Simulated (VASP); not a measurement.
# Mn (Im-3m) in VASP: single point with PBE

Aim: the single point of Mn with PBE.

All numbers are computed with VASP 6.6.1; they aren't measurements. Logs are shortened: lines on timing, memory, paths and dates and some standing lists are left out, and cuts for length are marked.

## Step 1: The cell of the first run

It takes space group Im-3m (No. 229, cubic). The conventional cell has a = 2.784 Å, b = 2.784 Å, c = 2.784 Å, α = 90.00°, β = 90.00°, γ = 90.00°. Mn (site symmetry m-3m) has 14 Mn at 2.41 to 2.78 Å within 3.2 Å.

## Step 2: Single point, PBE

The input, INCAR:

```
SYSTEM = Mn
ALGO     = Normal         ! electronic algorithm
EDIFF    = 1E-6           ! SCF threshold, eV
ENCUT    = 500            ! plane-wave cutoff, eV
GGA      = PE             ! functional
GGA_COMPAT= .FALSE.      
ISIF     = 2              ! what is computed and relaxed
ISMEAR   = -1             ! smearing method
LASPH    = .TRUE.         ! aspherical terms in the spheres
LCHARG   = .FALSE.        ! write CHGCAR
LREAL    = .FALSE.        ! projectors in reciprocal space
LWAVE    = .FALSE.        ! write WAVECAR
NBANDS   = 12             ! bands
NELM     = 120            ! most SCF steps
PREC     = Accurate       ! precision mode
SIGMA    = 0.1            ! smearing width, eV
```

The input, KPOINTS:

```
k-points
0
G
  4 4 4
  0 0 0
```

The input, POSCAR:

```
Mn
1.0
    1.3919029982      1.3919029982      1.3919029982
   -1.3919029982      1.3919029982      1.3919029982
   -1.3919029982     -1.3919029982      1.3919029982
Mn
1
Direct
    0.0000000000      0.0000000000      0.0000000000
```

Potentials or basis: VASP PAW PBE potentials, release 64 (Mn_pv).

The run is started by

```bash
> cat potpaw_PBE.64/Mn_pv/POTCAR > POTCAR
> mpirun -np 1 vasp_std > vasp.out
```

OUTCAR:

```text
SYSTEM = Mn
   EDIFF = 1E-6
   ENCUT = 500
   GGA = PE
   ISIF = 2
   ISMEAR = -1
   LASPH = .TRUE.
   LREAL = .FALSE.
   NELM = 120
   PREC = Accurate

 ion  position               nearest neighbor table
   1  0.000  0.000  0.000-

  LATTYP: Found a body centered cubic cell.
 ALAT       =     2.7838059964

  Lattice vectors:

 A1 = (   1.3919029982,  -1.3919029982,  -1.3919029982)
 A2 = (   1.3919029982,   1.3919029982,   1.3919029982)
 A3 = (  -1.3919029982,  -1.3919029982,   1.3919029982)

Analysis of symmetry for initial positions (statically):
=====================================================================
 Subroutine PRICEL returns:
 Original cell was already a primitive cell.

 Routine SETGRP: Setting up the symmetry group for a
 body centered cubic supercell.

 Subroutine GETGRP returns: Found 48 space group operations
 (whereof 48 operations were pure point group operations)
 out of a pool of 48 trial point group operations.

The static configuration has the point symmetry O_h .

Analysis of symmetry for dynamics (positions and initial velocities):
=====================================================================
 Subroutine PRICEL returns:
 Original cell was already a primitive cell.

 Routine SETGRP: Setting up the symmetry group for a
 body centered cubic supercell.

 Subroutine GETGRP returns: Found 48 space group operations
 (whereof 48 operations were pure point group operations)
 out of a pool of 48 trial point group operations.

The dynamic configuration has the point symmetry O_h .

 Subroutine INISYM returns: Found 48 space group operations
 (whereof 48 operations are pure point group operations),
 and found     1 'primitive' translations

----------------------------------------------------------------------------------------

                                     Primitive cell

  volume of cell :      10.7867

  direct lattice vectors                    reciprocal lattice vectors
     1.391902998  1.391902998  1.391902998     0.359220435  0.000000000  0.359220435
    -1.391902998  1.391902998  1.391902998    -0.359220435  0.359220435  0.000000000
    -1.391902998 -1.391902998  1.391902998     0.000000000 -0.359220435  0.359220435

  length of vectors
     2.410846712  2.410846712  2.410846712     0.508014411  0.508014411  0.508014411

  position of ions in fractional coordinates (direct lattice)
     0.000000000  0.000000000  0.000000000

  ion indices of the primitive-cell ions
   primitive index   ion index
                 1           1

----------------------------------------------------------------------------------------

 KPOINTS: k-points

Automatic generation of k-mesh.
 Grid dimensions read from file:
 generate k-points for:    4    4    4

 Generating k-lattice:

  Cartesian coordinates                     Fractional coordinates (reciprocal lattice)
     0.089805109  0.000000000  0.089805109     0.250000000  0.000000000  0.000000000
    -0.089805109  0.089805109  0.000000000     0.000000000  0.250000000  0.000000000
     0.000000000 -0.089805109  0.089805109     0.000000000  0.000000000  0.250000000

  Length of vectors
     0.127003603  0.127003603  0.127003603

  Shift w.r.t. Gamma in fractional coordinates (k-lattice)
     0.000000000  0.000000000  0.000000000

 Subroutine IBZKPT returns following result:
 ===========================================

 Found      8 irreducible k-points:

 Following reciprocal coordinates:
            Coordinates               Weight
  0.000000  0.000000  0.000000      1.000000
  0.250000  0.000000  0.000000     12.000000
  0.500000  0.000000  0.000000      6.000000
  0.500000  0.250000  0.000000     24.000000
  0.250000  0.250000  0.250000      6.000000
  0.500000  0.250000  0.250000     12.000000
  0.250000 -0.250000  0.250000      2.000000
  0.500000  0.500000  0.500000      1.000000
   k-points           NKPTS =      8   k-points in BZ     NKDIM =      8   number of bands    NBANDS=     12
   number of dos      NEDOS =    301   number of ions     NIONS =      1
   total plane-waves  NPLWV =   5832
   dimension x,y,z NGX =    18 NGY =   18 NGZ =   18
   dimension x,y,z NGXF=    36 NGYF=   36 NGZF=   36
   ions per type =               1
   NGX,Y,Z   is equivalent  to a cutoff of  12.41, 12.41, 12.41 a.u.
   NGXF,Y,Z  is equivalent  to a cutoff of  24.82, 24.82, 24.82 a.u.
 SYSTEM =  Mn
   PREC   = accura    normal or accurate (medium, high low for compatibility)
   ISTART =      0    job   : 0-new  1-cont  2-samecut
   ICHARG =      2    charge: 1-file 2-atom 10-const
   ISPIN  =      1    spin polarized calculation?
   LNONCOLLINEAR =      F non collinear calculations
   LSORBIT =      F    spin-orbit coupling
   LASPH  =      T    aspherical Exc in radial PAW
   ENCUT  =  500.0 eV  36.75 Ry    6.06 a.u.   4.40  4.40  4.40*2*pi/ulx,y,z
   NELM   =    120;   NELMIN=  2; NELMDL= -5     # of ELM steps
   EDIFF  = 0.1E-05   stopping-criterion for ELM
   LREAL  =      F    real-space projection
   EDIFFG = 0.1E-04   stopping-criterion for IOM
   NSW    =      0    number of steps for IOM
   IBRION =     -1    ionic relax: 0-MD 1-quasi-New 2-CG
   NFREE  =      0    steps in history (QN), initial steepest desc. (CG)
   ISIF   =      2    stress and relaxation
   ISYM   =      2    0-nonsym 1-usesym 2-fastsym
   POTIM  = 0.5000    time-step for ionic-motion
   TEBEG  =    0.0;   TEEND  =   0.0 temperature during run
   PSTRESS=    0.0 pullay stress
   NELECT =      13.0000    total number of electrons
   NUPDOWN=      -1.0000    fix difference up-down
   EMIN   =  10.00;   EMAX   =-10.00  energy-range for DOS
   EFERMI =   0.00;   METHOD = LEGACY
   ISMEAR =    -1;   SIGMA  =   0.10  broadening in eV -4-tet -1-fermi 0-gaus
   EFERMI_NEDOS =   21; number of points for ismear=-14 and -15
   IALGO  =     38    algorithm
   IMIX   =      4    mixing-type and parameters
     AMIX     =   0.40;   BMIX     =  1.00
     AMIX_MAG =   1.60;   BMIX_MAG =  1.00
  volume/ion in A,a.u.               =      10.79        72.79
  Fermi-wavevector in a.u.,A,eV,Ry     =   1.742183  3.292248 41.296401  3.035200
  Thomas-Fermi vector in A             =   2.814497
   LORBIT       =      0    0 simple, 1 ext, 2 COOP (PROOUT), +10 PAW based schemes
   GGA     = PE    functional components
   LHFCALC =     F    Hartree Fock is set to
   AEXX    =    0.0000 exact exchange contribution
   IVDW    =     0    specifies the selected vdW correction
   LEPSILON=     F    determine dielectric tensor
   LRPA    =     F    only Hartree local field effects (RPA)
 non-spin polarized calculation
  energy-cutoff  :      500.00
  volume of cell :       10.79
 maximum number of plane-waves:       279
 NGX is ok and might be reduce to    18
   NGX =  9   NGY =  9   NGZ =  9

 number of electron      13.0000001 magnetization

 Free energy of the ion-electron system (eV)
  ---------------------------------------------------
  ext. energy  EPLUGINS =         0.00000000
  ---------------------------------------------------
  free energy    TOTEN  =        -8.76089330 eV

  energy without entropy =       -8.64938046  energy(sigma->0) =       -8.70513688

 E-fermi :  10.9720     XC(G=0): -13.9744

 val. band max:       10.9571960438   @ k =   0.2500   0.0000   0.0000
 cond. band min:      11.0090211699   @ k =   0.2500   0.0000   0.0000
 fundamental gap:      0.0518251261
 Fermi energy:        10.9720094549

 k-point     1 :       0.0000    0.0000    0.0000
  band No.  band energies     occupation
      1     -36.9850      2.00000
      2     -36.9850      2.00000
      3     -36.9850      2.00000
      4       2.1618      2.00000
      5       9.3761      2.00000
      6       9.3761      2.00000
      7       9.3761      2.00000
      8      11.3145      0.06304
      9      11.3145      0.06303
     10      34.4695      0.00000
     11      34.4695      0.00000
     12      34.4695      0.00000

 k-point     2 :       0.2500    0.0000    0.0000
  band No.  band energies     occupation
      1     -37.3735      2.00000
      2     -37.1083      2.00000
      3     -36.9872      2.00000
      4       4.5599      2.00000
      5       8.6013      2.00000
      6       9.0794      2.00000
      7      10.9572      1.07393
      8      11.0090      0.81703
      9      11.4173      0.02301
     10      27.7847      0.00000
     11      31.7392      0.00000
     12      35.3643      0.00000

 k-point     3 :       0.5000    0.0000    0.0000
  band No.  band energies     occupation
      1     -37.7473      2.00000
      2     -37.2296      2.00000
      3     -36.9891      2.00000
      4       5.9372      2.00000
      5       7.9055      2.00000
      6      11.3100      0.06589
      7      11.4454      0.01743
      8      11.6208      0.00304
      9      12.9201      0.00000
     10      20.1626      0.00000
     11      28.7116      0.00000
     12      32.4310      0.00000

 k-point     4 :       0.5000    0.2500    0.0000
  band No.  band energies     occupation
      1     -37.6064      2.00000
      2     -37.3012      2.00000
      3     -37.0638      2.00000
      4       6.9855      2.00000
      5       7.9510      2.00000
      6       8.6641      2.00000
      7      11.1198      0.37159
      8      11.7605      0.00075
      9      14.6527      0.00000
     10      23.2114      0.00000
     11      24.1618      0.00000
     12      31.6450      0.00000

 k-point     5 :       0.2500    0.2500    0.2500
  band No.  band energies     occupation
      1     -37.3874      2.00000
      2     -37.2419      2.00000
      3     -37.2419      2.00000
      4       6.2408      2.00000
      5       8.5572      2.00000
      6       9.8673      1.99997
      7       9.8673      1.99997
      8      10.8963      1.36128
      9      12.6726      0.00000
     10      29.1383      0.00000
     11      29.4407      0.00000
     12      29.4407      0.00000

 k-point     6 :       0.5000    0.2500    0.2500
  band No.  band energies     occupation
      1     -37.6320      2.00000
      2     -37.3735      2.00000
      3     -37.2562      2.00000
      4       6.8758      2.00000
      5       7.5492      2.00000
      6       9.7861      1.99999
      7      10.6247      1.93982
      8      12.7355      0.00000
      9      17.1079      0.00000
     10      20.3218      0.00000
     11      25.8573      0.00000
     12      28.9354      0.00000

 k-point     7 :       0.2500   -0.2500    0.2500
  band No.  band energies     occupation
      1     -37.3603      2.00000
      2     -37.3603      2.00000
      3     -37.3603      2.00000
      4       7.9869      2.00000
      5       7.9869      2.00000
      6       7.9869      2.00000
      7      11.6760      0.00175
      8      11.6761      0.00175
      9      20.7339      0.00000
     10      20.7339      0.00000
     11      20.7339      0.00000
     12      23.2513      0.00000

 k-point     8 :       0.5000    0.5000    0.5000
  band No.  band energies     occupation
      1     -37.5154      2.00000
      2     -37.5153      2.00000
      3     -37.5153      2.00000
      4       6.1150      2.00000
      5       6.1150      2.00000
      6      12.5546      0.00000
      7      12.5546      0.00000
      8      12.5546      0.00000
      9      21.3913      0.00000
     10      21.3913      0.00000
     11      21.3913      0.00000
     12      28.0851      0.00000

------------------------ aborting loop because EDIFF is reached ----------------------------------------

  FORCE on cell =-STRESS in cart. coord.  units (eV):
  Direction    XX          YY          ZZ          XY          YZ          ZX
  --------------------------------------------------------------------------------------
  -------------------------------------------------------------------------------------
  Total        0.1789473      0.1789473      0.1789473     -0.0000000      0.0000000      0.0000000
  in kB       26.5796297     26.5796297     26.5796297     -0.0000000      0.0000000      0.0000000
  external PRESSURE =      26.5796297 kB  Pullay stress =       0.0000000 kB

 VOLUME and BASIS-vectors are now :
 -----------------------------------------------------------------------------
  energy-cutoff  :      500.00
  volume of cell :       10.79
      direct lattice vectors                 reciprocal lattice vectors
     1.391902998  1.391902998  1.391902998     0.359220435  0.000000000  0.359220435
    -1.391902998  1.391902998  1.391902998    -0.359220435  0.359220435  0.000000000
    -1.391902998 -1.391902998  1.391902998     0.000000000 -0.359220435  0.359220435

 POSITION                                       TOTAL-FORCE (eV/Angst)
 -----------------------------------------------------------------------------------
      0.00000      0.00000      0.00000        -0.000000      0.000000      0.000000
 -----------------------------------------------------------------------------------
    total drift:                               -0.000000      0.000000      0.000000

  FREE ENERGIE OF THE ION-ELECTRON SYSTEM (eV)
  ---------------------------------------------------
  free  energy   TOTEN  =        -8.7608933027 eV

  energy  without entropy=       -8.6493804631  energy(sigma->0) =       -8.70513688
```

Run time: 4.5 s. Hardware: 1 thread of Intel Xeon 8259CL, shared host; peak memory 0.11 GiB.

What came out:

```
Free energy : -8.7609 eV
Pressure    : 2.7 GPa
```

Levels at points of the mesh, in eV from the Fermi level:
| k point | band 2 | band 3 | band 4 | band 5 | band 6 | band 7 | band 8 | band 9 | band 10 | band 11 |
| --- | --- | --- | --- | --- | --- | --- | --- | --- | --- | --- |
| (0.00, 0.00, 0.00) | -47.96 | -47.96 | -8.81 | -1.60 | -1.60 | -1.60 | 0.34 | 0.34 | 23.50 | 23.50 |
| (0.50, 0.00, 0.00) | -48.20 | -47.96 | -5.03 | -3.07 | 0.34 | 0.47 | 0.65 | 1.95 | 9.19 | 17.74 |
| (0.50, 0.50, 0.50) | -48.49 | -48.49 | -4.86 | -4.86 | 1.58 | 1.58 | 1.58 | 10.42 | 10.42 | 10.42 |

Caveat: the k points lie up to 0.80 Å⁻¹ apart; the run has no spin polarisation.
